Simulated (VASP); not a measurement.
# Ta2N (P1) in VASP: single point with PBE

Aim: the single point of Ta2N with PBE.

Program: VASP 6.6.1. These are calculated values, not measurements. Logs are shortened: lines on timing, memory, paths and dates and some standing lists are left out, and cuts for length are marked.

### 1 The cell of the first run

The typed cell holds 3 atoms: a = 2.706 Å, b = 3.210 Å, c = 4.816 Å, α = 91.45°, β = 89.14°, γ = 114.73°.

### 2 Single point, PBE (atoms moved at random and the cell strained at random)

File INCAR:

```
SYSTEM = Ta2N
PREC = Accurate ; ENCUT = 520
EDIFF = 1E-6 ; ISMEAR = 0
SIGMA = 0.15 ; LREAL = .False.
LASPH = .True. ; NELM = 60
ALGO = Normal ; ISIF = 2
LWAVE = .False. ; LCHARG = .False.
GGA = PE ; NBANDS = 20
```

File KPOINTS:

```
regular mesh
0
Gamma
  12 12 8
  0 0 0
```

File POSCAR:

```
Ta2N
1.0
    2.7058942000      0.0052176749      0.0215044852
   -1.3484284610      2.9129962350     -0.0397722391
    0.0338528830     -0.0527513203      4.8160782686
Ta N
2 1
Direct
    0.6773365284      0.2113581058      0.6850826382
    0.3111981800      0.8156132804      0.2778913358
    0.0114652916     -0.0269713862      0.0370260260
```

Potentials or basis: VASP PAW PBE potentials, release 64 (Ta_pv, N).

Command:

```console
> cat potpaw_PBE.64/Ta_pv/POTCAR potpaw_PBE.64/N/POTCAR > POTCAR
> mpirun -np 1 vasp_std > vasp.out
```

OUTCAR:

```text
SYSTEM = Ta2N
   PREC = Accurate
   ENCUT = 520
   EDIFF = 1E-6
   ISMEAR = 0
   LREAL = .False.
   LASPH = .True.
   NELM = 60
   ISIF = 2
   GGA = PE

 ion  position               nearest neighbor table
   1  0.677  0.211  0.685-   3 2.23   2 2.31   3 2.35   2 2.80   2 3.13   2 3.16   2 3.23   2 3.46

   2  0.311  0.816  0.278-   3 1.63   3 2.09   1 2.31   1 2.80   1 3.13   1 3.16   1 3.23   1 3.46

   3  0.011  0.973  0.037-   2 1.63   2 2.09   1 2.23   1 2.35

  LATTYP: Found a triclinic cell.
 ALAT       =     3.2102006496
 B/A-ratio  =     2.3800979761
 C/A-ratio  =     0.8429331919
 COS(alpha) =     0.0068324540
 COS(beta)  =     0.4183796455
 COS(gamma) =     0.7080639296

  Lattice vectors:

 A1 = (  -1.3484284610,   2.9129962350,  -0.0397722391)
 A2 = (  -0.0248156050,   5.8839614652,  -4.8741182616)
 A3 = (  -2.7058942000,  -0.0052176749,  -0.0215044852)

Analysis of symmetry for initial positions (statically):
=====================================================================
 Subroutine PRICEL returns:
 Original cell was already a primitive cell.

 Routine SETGRP: Setting up the symmetry group for a
 triclinic supercell.

 Subroutine GETGRP returns: Found  1 space group operations
 (whereof  1 operations were pure point group operations)
 out of a pool of  2 trial point group operations.

The static configuration has the point symmetry C_1 .

Analysis of symmetry for dynamics (positions and initial velocities):
=====================================================================
 Subroutine PRICEL returns:
 Original cell was already a primitive cell.

 Routine SETGRP: Setting up the symmetry group for a
 triclinic supercell.

 Subroutine GETGRP returns: Found  1 space group operations
 (whereof  1 operations were pure point group operations)
 out of a pool of  2 trial point group operations.

The dynamic configuration has the point symmetry C_1 .

 Subroutine INISYM returns: Found  1 space group operations
 (whereof  1 operations are pure point group operations),
 and found     1 'primitive' translations

----------------------------------------------------------------------------------------

                                     Primitive cell

  volume of cell :      37.9892

[... 84 lines left out ...]
   ISPIN  =      1    spin polarized calculation?
   LNONCOLLINEAR =      F non collinear calculations
   LSORBIT =      F    spin-orbit coupling
   LASPH  =      T    aspherical Exc in radial PAW
   ENCUT  =  520.0 eV  38.22 Ry    6.18 a.u.   5.03  5.97  8.96*2*pi/ulx,y,z
   NELM   =     60;   NELMIN=  2; NELMDL= -5     # of ELM steps
   EDIFF  = 0.1E-05   stopping-criterion for ELM
   LREAL  =      F    real-space projection
   EDIFFG = 0.1E-04   stopping-criterion for IOM
   NSW    =      0    number of steps for IOM
   IBRION =     -1    ionic relax: 0-MD 1-quasi-New 2-CG
   NFREE  =      0    steps in history (QN), initial steepest desc. (CG)
   ISIF   =      2    stress and relaxation
   ISYM   =      2    0-nonsym 1-usesym 2-fastsym
   POTIM  = 0.5000    time-step for ionic-motion
   TEBEG  =    0.0;   TEEND  =   0.0 temperature during run
   PSTRESS=    0.0 pullay stress
   NELECT =      27.0000    total number of electrons
   NUPDOWN=      -1.0000    fix difference up-down
   EMIN   =  10.00;   EMAX   =-10.00  energy-range for DOS
   EFERMI =   0.00;   METHOD = LEGACY
   ISMEAR =     0;   SIGMA  =   0.15  broadening in eV -4-tet -1-fermi 0-gaus
   EFERMI_NEDOS =   21; number of points for ismear=-14 and -15
   IALGO  =     38    algorithm
   IMIX   =      4    mixing-type and parameters
     AMIX     =   0.40;   BMIX     =  1.00
     AMIX_MAG =   1.60;   BMIX_MAG =  1.00
  volume/ion in A,a.u.               =      12.66        85.45
  Fermi-wavevector in a.u.,A,eV,Ry     =   1.460975  2.760842 29.040922  2.134448
  Thomas-Fermi vector in A             =   2.577361
   LORBIT       =      0    0 simple, 1 ext, 2 COOP (PROOUT), +10 PAW based schemes
   GGA     = PE    functional components
   LHFCALC =     F    Hartree Fock is set to
   AEXX    =    0.0000 exact exchange contribution
   IVDW    =     0    specifies the selected vdW correction
   LEPSILON=     F    determine dielectric tensor
   LRPA    =     F    only Hartree local field effects (RPA)
 non-spin polarized calculation
 Gauss-broadening in eV      SIGMA  =   0.15
  energy-cutoff  :      520.00
  volume of cell :       37.99
 maximum number of plane-waves:      1041
   NGX = 11   NGY = 11   NGZ = 17

 number of electron      27.0000001 magnetization

 Free energy of the ion-electron system (eV)
  ---------------------------------------------------
  ext. energy  EPLUGINS =         0.00000000
  ---------------------------------------------------
  free energy    TOTEN  =       -28.88796557 eV

  energy without entropy =      -28.86784610  energy(sigma->0) =      -28.87790584

 E-fermi :   7.5002     XC(G=0): -13.0717

 val. band max:        7.4990030871   @ k =   0.5000  -0.1667   0.1250
 cond. band min:       7.5016418308   @ k =  -0.4167   0.3333   0.2500
 fundamental gap:      0.0026387438
 Fermi energy:         7.5001604462

 k-point     1 :       0.0000    0.0000    0.0000
  band No.  band energies     occupation
      1     -28.3220      2.00000
      2     -26.8035      2.00000
      3     -26.6255      2.00000
      4     -26.1099      2.00000
      5     -26.0069      2.00000
      6     -25.6441      2.00000
[... 541 lines left out ...]
     19      12.7208      0.00000
     20      13.3646      0.00000

 [... further k-points ...]

------------------------ aborting loop because EDIFF is reached ----------------------------------------

  FORCE on cell =-STRESS in cart. coord.  units (eV):
  Direction    XX          YY          ZZ          XY          YZ          ZX
  --------------------------------------------------------------------------------------
  -------------------------------------------------------------------------------------
  Total       24.6920150      5.9406288     28.3811966     -2.0974545      0.5105080     13.5058096
  in kB     1041.3748837    250.5434078   1196.9644935    -88.4592237     21.5304499    569.6015855
  external PRESSURE =     829.6275950 kB  Pullay stress =       0.0000000 kB

 VOLUME and BASIS-vectors are now :
 -----------------------------------------------------------------------------
  energy-cutoff  :      520.00
  volume of cell :       37.99
      direct lattice vectors                 reciprocal lattice vectors
     2.705894200  0.005217675  0.021504485     0.369239786  0.170911537 -0.000723415
    -1.348428461  2.912996235 -0.039772239    -0.000691331  0.343020496  0.003762021
     0.033852883 -0.052751320  4.816078269    -0.001654418  0.002069594  0.207672119

 POSITION                                       TOTAL-FORCE (eV/Angst)
 -----------------------------------------------------------------------------------
      1.57099      0.58308      3.30557         0.678220      2.789777      8.156650
     -0.24832      2.36284      1.31260         8.732727     -7.565329      4.720011
     -1.27978      2.83254      0.13987        -9.410947      4.775552    -12.876661
 -----------------------------------------------------------------------------------
    total drift:                                0.000027     -0.000272      0.000179

  FREE ENERGIE OF THE ION-ELECTRON SYSTEM (eV)
  ---------------------------------------------------
  free  energy   TOTEN  =       -28.8879655669 eV

  energy  without entropy=      -28.8678461049  energy(sigma->0) =      -28.87790584
```

stdout:

```text
POSCAR found type information on POSCAR TaN
 POSCAR found :  2 types and       3 ions
 scaLAPACK will be used
 LDA part: xc-table for (Slater+PW92), standard interpolation
 POSCAR, INCAR and KPOINTS ok, starting setup
 FFT: planning ... GRIDC
 FFT: planning ... GRID_SOFT
 FFT: planning ... GRID
 WAVECAR not read
 entering main loop
```

Run time: 4.6 min. Hardware: 1 thread of AMD EPYC 7R13 (Zen 3), shared host; peak memory 0.44 GiB.

Results:

- Free energy: -28.8880 eV
- Pressure: 83.0 GPa
- Largest force: 16.649 eV/Å
- Band gap on the k mesh: zero (an odd number of electrons rules out a gap without spin polarisation)

Forces in eV/Å, atoms in the order of the input:
```
Ta    0.678   2.790   8.157
Ta    8.733  -7.565   4.720
N    -9.411   4.776 -12.877
```

Levels at points of the mesh, in eV from the Fermi level:
```csv
k point,band 11,band 12,band 13,band 14,band 15,band 16
"(0.00, 0.00, 0.00)",-4.77,-2.63,-1.46,-0.15,1.62,1.98
"(0.50, 0.00, 0.00)",-3.80,-1.02,-0.56,0.11,1.60,2.98
"(0.00, 0.50, 0.00)",-3.65,-1.90,-1.22,1.13,2.02,4.03
"(0.50, 0.50, 0.00)",-4.37,-2.47,-1.05,1.00,2.83,4.10
"(0.00, 0.00, 0.50)",-3.92,-2.86,-1.47,0.52,1.33,1.78
"(0.50, 0.00, 0.50)",-3.66,-1.59,-0.76,0.87,2.89,3.10
"(0.00, 0.50, 0.50)",-3.48,-2.51,-0.28,1.23,2.75,3.28
"(0.50, 0.50, 0.50)",-3.67,-2.45,-0.88,-0.63,2.01,3.32
```

Caveat: the cell differs from its parent crystal (atoms moved at random and the cell strained at random); the stress differs along the axes, from 25 to 120 GPa; spin-orbit coupling is left out, which moves the levels of the heavy elements; forces of over 1 eV/Å act on the atoms, so gaps and moduli don't describe the material at rest.
